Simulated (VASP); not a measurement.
Set up this calculation in VASP 6.6.1, as the native input.

```yaml
Task: single point
Functional: HSE06
Potentials_or_basis: VASP PAW PBE potentials, release 64 (Si)
Cutoff: 520 eV
k_mesh: 6 × 6 × 6
Occupations: gaussian, width 0.01 eV
Spin: no spin polarisation
Dipole_correction: no
Grid_for_exact_exchange_PRECFOCK: Normal
Further_INCAR_settings: ALGO = Normal; EDIFF = 1e-07; NBANDS = 16
Share_of_exact_exchange: 0.25
Screening_parameter: 0.2079 1/Å
```

The system is Si.

```
Si
1.0
    -3.32544    3.32544    1.92239
     3.32544   -3.32544    1.92239
     3.32544    3.32544   -1.92239
Si
4
Direct
  0.82120 0.17880 0.00000
  0.17880 0.82120 0.00000
  0.82120 0.82120 0.64240
  0.17880 0.17880 0.35760
```

The input as run:

POSCAR

```
Si
1.0
   -3.3254442900      3.3254442900      1.9223856600
    3.3254442900     -3.3254442900      1.9223856600
    3.3254442900      3.3254442900     -1.9223856600
Si
4
Direct
    0.8211989400      0.1788010600      0.0000000000
    0.1788010600      0.8211989400      0.0000000000
    0.8211989400      0.8211989400      0.6423978800
    0.1788010600      0.1788010600      0.3576021200
```

INCAR.step1

```
SYSTEM = Si
ALGO     = Normal         ! electronic algorithm
EDIFF    = 1E-5           ! SCF threshold, eV
ENCUT    = 520            ! plane-wave cutoff, eV
GGA      = PE             ! functional
ISIF     = 2              ! what is computed and relaxed
ISMEAR   = 0              ! smearing method
KPAR     = 2            
LASPH    = .True.         ! aspherical terms in the spheres
LCHARG   = .False.        ! write CHGCAR
LREAL    = .False.        ! projectors in reciprocal space
LWAVE    = .True.         ! write WAVECAR
NBANDS   = 16             ! bands
NELM     = 100            ! most SCF steps
PREC     = Accurate       ! precision mode
SIGMA    = 0.01           ! smearing width, eV
```

INCAR.step2

```
SYSTEM = Si
ALGO     = Normal         ! electronic algorithm
EDIFF    = 1E-7           ! SCF threshold, eV
ENCUT    = 520            ! plane-wave cutoff, eV
GGA      = PE             ! functional
HFSCREEN = 0.2079         ! screening, 1/A
ISIF     = 2              ! what is computed and relaxed
ISMEAR   = 0              ! smearing method
ISTART   = 1            
KPAR     = 2            
LASPH    = .True.         ! aspherical terms in the spheres
LCHARG   = .False.        ! write CHGCAR
LHFCALC  = .True.         ! exact exchange
LREAL    = .False.        ! projectors in reciprocal space
LWAVE    = .False.        ! write WAVECAR
NBANDS   = 16             ! bands
NELM     = 100            ! most SCF steps
PREC     = Accurate       ! precision mode
PRECFOCK = Normal       
SIGMA    = 0.01           ! smearing width, eV
```

KPOINTS

```
k-points
0
Gamma
  6 6 6
  0 0 0
```

Potentials or basis: VASP PAW PBE potentials, release 64 (Si).

The run is started by

```sh
$ cat potpaw_PBE.64/Si/POTCAR > POTCAR
$ cp INCAR.step1 INCAR
$ mpirun -np 2 vasp_std > vasp.out
$ cp INCAR.step2 INCAR
$ mpirun -np 2 vasp_std > vasp.out
```

Results of the run:

```json
{
  "Pressure": "-0.3 GPa",
  "Largest force": "0.026 eV/Å",
  "Band gap on the k mesh": "0.80 eV (least direct gap 0.95 eV)"
}
```

Caveat: the PAW data sets were made with another functional, which shifts forces and pressure a little.

Run time: 110 min on 2 MPI ranks on Intel(R) Xeon(R) Platinum 8259CL CPU @ 2.50GHz (Skylake/Cascade Lake) (shared host), peak memory 0.36 GiB a rank.
